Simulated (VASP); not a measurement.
PbF2:

```
CELL_PARAMETERS angstrom
0.00000 2.94581 2.94581
3.00119 0.00000 2.94581
3.00119 2.94581 0.00000
ATOMIC_POSITIONS crystal
Pb 0.00000 0.00000 0.00000
F 0.25000 0.25000 0.25000
F 0.75000 0.75000 0.75000
```

This cell differs from its parent crystal: uniaxial x strain +1.9%.

Base run:

```yaml
Program: VASP 6.6.1
Functional: r2SCAN
Potentials_or_basis: VASP PAW PBE potentials, release 64 (Pb_d, F)
Cutoff: 660 eV
k_mesh: 8 × 8 × 8
Occupations: gaussian, width 0.01 eV
Spin: no spin polarisation
```

Its results: band gap on the k mesh 4.89 eV (least direct gap 5.05 eV); pressure -0.4 GPa.

Task: The run is repeated on the same cell with these changes: functional from r2SCAN to PBE; cutoff from 660 eV to 600 eV; occupations from gaussian, width 0.01 eV to fermi-dirac, width 0.02 eV. What comes out?

Result: Band gap on the k mesh 4.38 eV (least direct gap 4.54 eV); pressure 2.4 GPa.

Caveats: spin-orbit coupling is left out, which moves the levels of the heavy elements; the PAW data sets were made with another functional, which shifts forces and pressure a little (at least some runs).

A k mesh can miss the band edges.

Wall time of the runs with 3 atoms in the input: PBE single point, 35 s; r2SCAN single point, 2.3 min. They ran on one MPI rank of Intel Xeon 6975P-C (Granite Rapids). Launch command: `mpirun -np 1 vasp_std > vasp.out`. This isn't a like-for-like benchmark. The hosts were shared with other jobs.
